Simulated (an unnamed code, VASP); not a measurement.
**Two plane-wave programs on CdTe4**

```xyz
5
Lattice="-3.7087 3.7087 3.7087 3.7087 -3.7087 3.7087 3.7087 3.7087 -3.7087" Properties=species:S:1:pos:R:3 pbc="T T T"
Cd    0.0000    0.0000    0.0000
Te    1.2966    1.2966    1.2966
Te   -2.4121    2.4121    2.4121
Te    2.4121    2.4121   -2.4121
Te    2.4121   -2.4121    2.4121
```

Change from the starting cell: species swapped into the GeF4 type (I-43m, No. 217).

Alike in both runs: task relaxation of cell and atoms; functional PBE; k mesh 4 × 4 × 4; occupations gaussian, width 0.1 eV; no spin polarisation.

|  | VASP | unnamed code |
| --- | --- | --- |
| version | VASP 6.6.1 | unnamed code |
| potentials or method | VASP PAW PBE potentials, release 64 (Cd, Te), cutoff 600 eV | scalar-relativistic, plane waves, PAW |
| valence electrons in the cell | 36 | 84 |

```tsv
	VASP	unnamed code	unnamed code less VASP
gap on the k mesh at the Fermi level, each at its own relaxed structure (eV)	none	none	-
relaxed volume (Å³/atom)	33.72	33.68	-0.045
relaxed cell length with the largest relative difference (Å)	6.028	6.025	-0.0027
```

A gap of «none» marks a metal or a gap that the smearing closes. VASP's potentials hold 36 valence electrons a cell and the unnamed code's 84, so a difference there can come from the potentials and not from the codes.

Neither program's run includes spin-orbit coupling. Noted on VASP's run: the volume moved by over 15 %.

Time and hardware:

|  | VASP | unnamed code |
| --- | --- | --- |
| wall time | not given | 53 s |
| run on | 1 core | 1 thread |
| processor | AMD EPYC 9R45 (Zen 5) | Arm Neoverse V1 |
| launch command | `mpirun -np 1 vasp_std > vasp.out` | `dft run input.yaml --threads 1 --pin off --max-ram 2560MiB --backend cpu --events-out ev --progress --plain --runs-dir out` |

Each time is that of a single run on a host shared with other jobs, which can slow it. The unnamed code's time covers its whole relaxation, of 7 steps. The unnamed code was a development build. These times show the scale of the cost.
